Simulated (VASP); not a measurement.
Cu: single point with PBE

The system is Cu.

```
Cu
1.0
     4.33376    0.65419   -0.54617
     0.65411    5.14535   -0.58618
    -0.60384   -0.63321    5.60264
Cu
10
Direct
  0.91631 0.80949 0.20885
  0.51631 0.20948 0.40885
  0.31631 0.90948 0.00884
  0.31630 0.40948 0.00886
  0.11631 0.60948 0.60885
  0.91629 0.30948 0.20886
  0.71631 0.50947 0.80885
  0.11631 0.10948 0.60885
  0.51630 0.70948 0.40885
  0.71632 0.00947 0.80884
```

```
Program                : VASP 6.6.1
Task                   : single point
Functional             : PBE
Potentials or basis    : VASP PAW PBE potentials, release 64 (Cu)
Cutoff                 : 520 eV
k mesh                 : 3 × 3 × 3
Occupations            : gaussian, width 0.1 eV
Spin                   : no spin polarisation
Dipole correction      : no
Further INCAR settings : ALGO = Normal; EDIFF = 1e-07; NBANDS = 66; ISYM = 0
```

| Quantity | Value |
| --- | --- |
| Pressure | 0.4 GPa |
| Band gap on the k mesh | zero (bands 55 and 56 overlap by 1.04 eV) |

Stress tensor (GPa, compression positive):
```
 0.46 -0.02 -0.16
-0.02  0.26  0.09
-0.16  0.09  0.60
```

Levels at points of the mesh, in eV from the Fermi level:
```csv
k point,band 52,band 53,band 54,band 55,band 56,band 57,band 58,band 59
"(0.00, 0.00, 0.00)",-1.18,-1.18,-0.43,-0.43,1.38,1.38,1.38,2.21
```

Wall time 90 s on 1 thread of AMD EPYC 9R45 96-Core Processor (Zen 5), with other jobs on the host, peak memory 0.23 GiB.

Caveat: the k points lie up to 0.50 Å⁻¹ apart, too coarse for converged energies and pressures of a metal.
